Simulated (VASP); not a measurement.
# Ti3Zn (R-3m) in VASP: further runs, part 2 of 2

VASP 6.6.1.

### Step 5. Single point, LDA (14.14 Å³/atom)

This run uses another cell than the first one, of 14.14 Å³/atom.

INCAR reads:

```
SYSTEM = Ti3Zn
PREC = Accurate ; ENCUT = 520
EDIFF = 1E-6 ; ISMEAR = 0
SIGMA = 0.15 ; LREAL = .FALSE.
LASPH = .TRUE. ; NELM = 60
ALGO = Fast ; ISIF = 2
LWAVE = .FALSE. ; LCHARG = .TRUE.
GGA = CA ; LELF = .TRUE.
LVHAR = .TRUE. ; NBANDS = 32
```

KPOINTS reads:

```
regular mesh
0
G
  12 12 12
  0 0 0
```

POSCAR reads:

```
Ti3Zn
1.0
    3.8417031687      0.1040318517      0.1040318517
    0.1040318517      3.8417031687      0.1040318517
    0.1040318517      0.1040318517      3.8417031687
Ti Zn
3 1
Direct
    0.0000000000      0.5000000000      0.5000000000
    0.5000000000      0.0000000000      0.5000000000
    0.5000000000      0.5000000000      0.0000000000
    0.0000000000      0.0000000000      0.0000000000
```

Potentials or basis: VASP PAW LDA potentials, release 64 (Ti_sv, Zn).

Started as:

```
cat potpaw_LDA.64/Ti_sv/POTCAR potpaw_LDA.64/Zn/POTCAR > POTCAR
mpirun -np 1 vasp_std > vasp.out
```

OUTCAR:

```text
SYSTEM = Ti3Zn
   PREC = Accurate
   ENCUT = 520
   EDIFF = 1E-6
   ISMEAR = 0
   LREAL = .FALSE.
   LASPH = .TRUE.
   NELM = 60
   ISIF = 2
   GGA = CA

 ion  position               nearest neighbor table
   1  0.000  0.500  0.500-   3 2.64   4 2.64   2 2.64   4 2.64   2 2.64   3 2.64   2 2.79   4 2.79
                             3 2.79   4 2.79   3 2.79   2 2.79
   2  0.500  0.000  0.500-   3 2.64   4 2.64   1 2.64   3 2.64   1 2.64   4 2.64   1 2.79   3 2.79
                             3 2.79   4 2.79   4 2.79   1 2.79
   3  0.500  0.500  0.000-   1 2.64   2 2.64   2 2.64   4 2.64   1 2.64   4 2.64   1 2.79   2 2.79
                             2 2.79   4 2.79   1 2.79   4 2.79
   4  0.000  0.000  0.000-   1 2.64   2 2.64   1 2.64   3 2.64   2 2.64   3 2.64   1 2.79   1 2.79
                             2 2.79   3 2.79   2 2.79   3 2.79

  LATTYP: Found a trigonal (rhomboedric) cell.
 ALAT       =     3.8445192793
 COS(alpha) =     0.0548121522

  Lattice vectors:

 A1 = (   3.8417031687,   0.1040318517,   0.1040318517)
 A2 = (   0.1040318517,   3.8417031687,   0.1040318517)
 A3 = (   0.1040318517,   0.1040318517,   3.8417031687)

Analysis of symmetry for initial positions (statically):
=====================================================================
 Subroutine PRICEL returns:
 Original cell was already a primitive cell.

 Routine SETGRP: Setting up the symmetry group for a
 trigonal (rhombohedral) supercell.

 Subroutine GETGRP returns: Found 12 space group operations
 (whereof 12 operations were pure point group operations)
 out of a pool of 12 trial point group operations.

The static configuration has the point symmetry D_3d.

Analysis of symmetry for dynamics (positions and initial velocities):
=====================================================================
 Subroutine PRICEL returns:
 Original cell was already a primitive cell.

 Routine SETGRP: Setting up the symmetry group for a
 trigonal (rhombohedral) supercell.

 Subroutine GETGRP returns: Found 12 space group operations
 (whereof 12 operations were pure point group operations)
 out of a pool of 12 trial point group operations.

The dynamic configuration has the point symmetry D_3d.

 Subroutine INISYM returns: Found 12 space group operations
 (whereof 12 operations are pure point group operations),
 and found     1 'primitive' translations

----------------------------------------------------------------------------------------

                                     Primitive cell

  volume of cell :      56.5760

  direct lattice vectors                    reciprocal lattice vectors
     3.841703169  0.104031852  0.104031852     0.260673441 -0.006872824 -0.006872824
     0.104031852  3.841703169  0.104031852    -0.006872824  0.260673441 -0.006872824
     0.104031852  0.104031852  3.841703169    -0.006872824 -0.006872824  0.260673441

  length of vectors
     3.844519279  3.844519279  3.844519279     0.260854585  0.260854585  0.260854585

  position of ions in fractional coordinates (direct lattice)
     0.000000000  0.500000000  0.500000000
     0.500000000  0.000000000  0.500000000
     0.500000000  0.500000000  0.000000000
     0.000000000  0.000000000  0.000000000

  ion indices of the primitive-cell ions
   primitive index   ion index
                 1           1
                 2           2
                 3           3
                 4           4

----------------------------------------------------------------------------------------

 KPOINTS: regular mesh

Automatic generation of k-mesh.
 Grid dimensions read from file:
 generate k-points for:   12   12   12

 Generating k-lattice:

  Cartesian coordinates                     Fractional coordinates (reciprocal lattice)
     0.021722787 -0.000572735 -0.000572735     0.083333333 -0.000000000 -0.000000000
    -0.000572735  0.021722787 -0.000572735    -0.000000000  0.083333333 -0.000000000
    -0.000572735 -0.000572735  0.021722787    -0.000000000 -0.000000000  0.083333333

  Length of vectors
     0.021737882  0.021737882  0.021737882

  Shift w.r.t. Gamma in fractional coordinates (k-lattice)
     0.000000000  0.000000000  0.000000000

 Subroutine IBZKPT returns following result:
 ===========================================

 Found    189 irreducible k-points:

 Following reciprocal coordinates:
            Coordinates               Weight
  0.000000  0.000000  0.000000      1.000000
  0.083333 -0.000000  0.000000      6.000000
  0.166667 -0.000000 -0.000000      6.000000
  0.250000  0.000000  0.000000      6.000000
  0.333333  0.000000  0.000000      6.000000
  0.416667  0.000000  0.000000      6.000000
[... 16 lines left out ...]
  0.500000  0.166667  0.000000     12.000000
 -0.416667  0.166667  0.000000     12.000000
 [... further k-points ...]
   k-points           NKPTS =    189   k-points in BZ     NKDIM =    189   number of bands    NBANDS=     32
   number of dos      NEDOS =    301   number of ions     NIONS =      4
   total plane-waves  NPLWV =  27000
   dimension x,y,z NGX =    30 NGY =   30 NGZ =   30
   dimension x,y,z NGXF=    60 NGYF=   60 NGZF=   60
   ions per type =               3   1
   NGX,Y,Z   is equivalent  to a cutoff of  12.97, 12.97, 12.97 a.u.
   NGXF,Y,Z  is equivalent  to a cutoff of  25.95, 25.95, 25.95 a.u.
 SYSTEM =  Ti3Zn
   PREC   = accura    normal or accurate (medium, high low for compatibility)
   ISTART =      0    job   : 0-new  1-cont  2-samecut
   ICHARG =      2    charge: 1-file 2-atom 10-const
   ISPIN  =      1    spin polarized calculation?
   LNONCOLLINEAR =      F non collinear calculations
   LSORBIT =      F    spin-orbit coupling
   LASPH  =      T    aspherical Exc in radial PAW
   ENCUT  =  520.0 eV  38.22 Ry    6.18 a.u.   7.15  7.15  7.15*2*pi/ulx,y,z
   NELM   =     60;   NELMIN=  2; NELMDL= -5     # of ELM steps
   EDIFF  = 0.1E-05   stopping-criterion for ELM
   LREAL  =      F    real-space projection
[... 7 lines left out ...]
   TEBEG  =    0.0;   TEEND  =   0.0 temperature during run
   PSTRESS=    0.0 pullay stress
   NELECT =      48.0000    total number of electrons
   NUPDOWN=      -1.0000    fix difference up-down
   EMIN   =  10.00;   EMAX   =-10.00  energy-range for DOS
   EFERMI =   0.00;   METHOD = LEGACY
   ISMEAR =     0;   SIGMA  =   0.15  broadening in eV -4-tet -1-fermi 0-gaus
   EFERMI_NEDOS =   21; number of points for ismear=-14 and -15
   IALGO  =     68    algorithm
   IMIX   =      4    mixing-type and parameters
     AMIX     =   0.40;   BMIX     =  1.00
     AMIX_MAG =   1.60;   BMIX_MAG =  1.00
  volume/ion in A,a.u.               =      14.14        95.45
  Fermi-wavevector in a.u.,A,eV,Ry     =   1.549808  2.928712 32.679889  2.401904
  Thomas-Fermi vector in A             =   2.654562
   LORBIT       =      0    0 simple, 1 ext, 2 COOP (PROOUT), +10 PAW based schemes
   GGA     = CA    functional components
   LHFCALC =     F    Hartree Fock is set to
   AEXX    =    0.0000 exact exchange contribution
   IVDW    =     0    specifies the selected vdW correction
   LEPSILON=     F    determine dielectric tensor
   LRPA    =     F    only Hartree local field effects (RPA)
 non-spin polarized calculation
 RMM-DIIS sequential band-by-band and
 Gauss-broadening in eV      SIGMA  =   0.15
  energy-cutoff  :      520.00
  volume of cell :       56.58
 maximum number of plane-waves:      1539
 NGX is ok and might be reduce to    30

 number of electron      48.0000001 magnetization

 Free energy of the ion-electron system (eV)
  ---------------------------------------------------
  ext. energy  EPLUGINS =         0.00000000
  ---------------------------------------------------
  free energy    TOTEN  =       -27.93053184 eV

  energy without entropy =      -27.88511205  energy(sigma->0) =      -27.90782195

 E-fermi :   8.3774     XC(G=0): -12.6859

 val. band max:        8.3759360518   @ k =   0.5000   0.2500   0.0833
 cond. band min:       8.3801093391   @ k =   0.5000   0.4167   0.0000
 fundamental gap:      0.0041732873
 Fermi energy:         8.3774085884

 k-point     1 :       0.0000    0.0000    0.0000
  band No.  band energies     occupation
      1     -47.3516      2.00000
      2     -47.0572      2.00000
      3     -47.0572      2.00000
      4     -24.4559      2.00000
      5     -24.2460      2.00000
      6     -24.2460      2.00000
[... 829 lines left out ...]
     31      11.0999      0.00000
     32      11.5465      0.00000

 [... further k-points ...]

------------------------ aborting loop because EDIFF is reached ----------------------------------------

  FORCE on cell =-STRESS in cart. coord.  units (eV):
  Direction    XX          YY          ZZ          XY          YZ          ZX
  --------------------------------------------------------------------------------------
  -------------------------------------------------------------------------------------
  Total        3.0667998      3.0667998      3.0667998     -1.8761843     -1.8761843     -1.8761843
  in kB       86.8487890     86.8487890     86.8487890    -53.1317155    -53.1317155    -53.1317155
  external PRESSURE =      86.8487890 kB  Pullay stress =       0.0000000 kB

 VOLUME and BASIS-vectors are now :
 -----------------------------------------------------------------------------
  energy-cutoff  :      520.00
  volume of cell :       56.58
      direct lattice vectors                 reciprocal lattice vectors
     3.841703169  0.104031852  0.104031852     0.260673441 -0.006872824 -0.006872824
     0.104031852  3.841703169  0.104031852    -0.006872824  0.260673441 -0.006872824
     0.104031852  0.104031852  3.841703169    -0.006872824 -0.006872824  0.260673441

 POSITION                                       TOTAL-FORCE (eV/Angst)
 -----------------------------------------------------------------------------------
      0.10403      1.97287      1.97287        -0.000000     -0.000000      0.000000
      1.97287      0.10403      1.97287         0.000000      0.000000      0.000000
      1.97287      1.97287      0.10403        -0.000000     -0.000000      0.000000
      0.00000      0.00000      0.00000         0.000000     -0.000000      0.000000
 -----------------------------------------------------------------------------------
    total drift:                                0.000000      0.000000     -0.000000

  FREE ENERGIE OF THE ION-ELECTRON SYSTEM (eV)
  ---------------------------------------------------
  free  energy   TOTEN  =       -27.9305318398 eV

  energy  without entropy=      -27.8851120525  energy(sigma->0) =      -27.90782195
```

It took 7.4 min on 1 thread of Intel Xeon 6975P-C (Granite Rapids), shared host; peak memory 0.37 GiB.

Results:

| Quantity | Value |
| --- | --- |
| Free energy | -27.9305 eV |
| Pressure | 8.7 GPa |
| Band gap on the k mesh | zero (bands 24 and 25 overlap by 0.59 eV) |

Caveat: the cell stands under pressure.

### Step 6. Overview

```tsv
cell	gap on the mesh (eV)	pressure (GPa)
a = 3.950 Å, angles 86.9°, 4 atoms	none	-2.4
a = 3.981 Å, angles 92.0°, 4 atoms	none	-5.6
a = 3.981 Å, angles 87.9°, 4 atoms	none	-5.6
a = 3.845 Å, angles 86.9°, 4 atoms	none	8.7
```

Alike in all rows: task single point; level LDA; potentials or basis VASP PAW LDA potentials, release 64 (Ti_sv, Zn); no spin polarisation; k mesh 12 × 12 × 12; cutoff (eV) 520; smearing gaussian 0.15 eV.

Caveats: the cell stands under tension (at least some runs); the cell stands under pressure (at least some runs).

Absolute energies hang on the potentials; compare differences alone.
